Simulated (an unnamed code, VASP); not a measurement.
As: VASP beside the unnamed code

```xyz
2
Lattice="1.9361 1.1178 3.5903 -1.9361 1.1178 3.5903 0.0000 -2.2357 3.5903" Properties=species:S:1:pos:R:3 pbc="T T T"
As    0.0000    0.0000    2.4508
As    0.0000    0.0000    8.3202
```

Change from the starting cell: strain +0.030 along x and y, +0.030 along z, atoms carried along.

Alike in both runs: task single point; functional LDA; k mesh 15 × 15 × 15; occupations gaussian, width 0.15 eV; no spin polarisation.

|  | VASP | unnamed code |
| --- | --- | --- |
| version | VASP 6.6.1 | unnamed code |
| potentials or method | VASP PAW LDA potentials, release 64 (As) | scalar-relativistic, plane waves, PAW |
| plane-wave cutoff (eV) | 520 | 420 |
| valence electrons in the cell | 10 | 30 |

```csv
,VASP,unnamed code,unnamed code less VASP
gap on the k mesh at the Fermi level (eV),none,none,-
pressure (GPa),-6.8,-7.0,-0.25
"traceless stress, the component that is largest in VASP (GPa)",0.67,0.75,+0.077
rms of the force components (eV/Å),0.230,0.257,+0.0275
```

LDA's correlation is that of Perdew and Zunger in VASP and of Perdew and Wang (1992) in the unnamed code. Atom by atom the forces differ by 0.028 eV/Å (rms over components). A gap of «none» marks a metal or a gap that the smearing closes. VASP's potentials hold 10 valence electrons a cell and the unnamed code's 30, so a difference there can come from the potentials and not from the codes.

Run times:

|  | VASP | unnamed code |
| --- | --- | --- |
| wall time | not given | 6.8 s |
| run on | 1 core | 1 thread |
| processor | Intel Xeon 8259CL | not recorded |
| launch command | `mpirun -np 1 vasp_std > vasp.out` | `dft run input.yaml --threads 1 --pin off --max-ram 1228MiB --backend cpu --events-out ev --progress --plain --runs-dir out` |

Each run was timed once on a shared host, so it is rough. A run may also have computed things that aren't shown. The unnamed code was a development build. These times show the scale of the cost.
